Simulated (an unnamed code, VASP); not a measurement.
KMgH3: VASP beside the unnamed code

```
CELL_PARAMETERS angstrom
4.02500 0.00000 0.00000
0.00000 4.02500 0.00000
0.00000 0.00000 4.02500
ATOMIC_POSITIONS crystal
K 0.00000 0.00000 0.00000
Mg 0.50000 0.50000 0.50000
H 0.00000 0.50000 0.50497
H 0.50000 0.00000 0.50000
H 0.50000 0.50000 0.00000
```

Alike in both runs: task single point; functional LDA; k mesh 4 × 4 × 4; no spin polarisation.

|  | VASP | unnamed code |
| --- | --- | --- |
| version | VASP 6.6.1 | unnamed code |
| potentials or method | VASP PAW LDA potentials, release 64 (K_sv, Mg, H) | plane waves, PAW |
| plane-wave cutoff (eV) | 520 | 420 |
| occupations | gaussian, width 0.01 eV | fixed |
| valence electrons in the cell | 14 | 22 |

The unnamed code gave:

```
gap on the k mesh at the Fermi level (eV) : 2.06
```

**Question.** What did VASP give for the same quantities?

**Answer.** gap on the k mesh at the Fermi level (eV): 2.05.

LDA's correlation is that of Perdew and Zunger in VASP and of Perdew and Wang (1992) in the unnamed code. VASP's potentials hold 14 valence electrons a cell and the unnamed code's 22, so a difference there can come from the potentials and not from the codes.
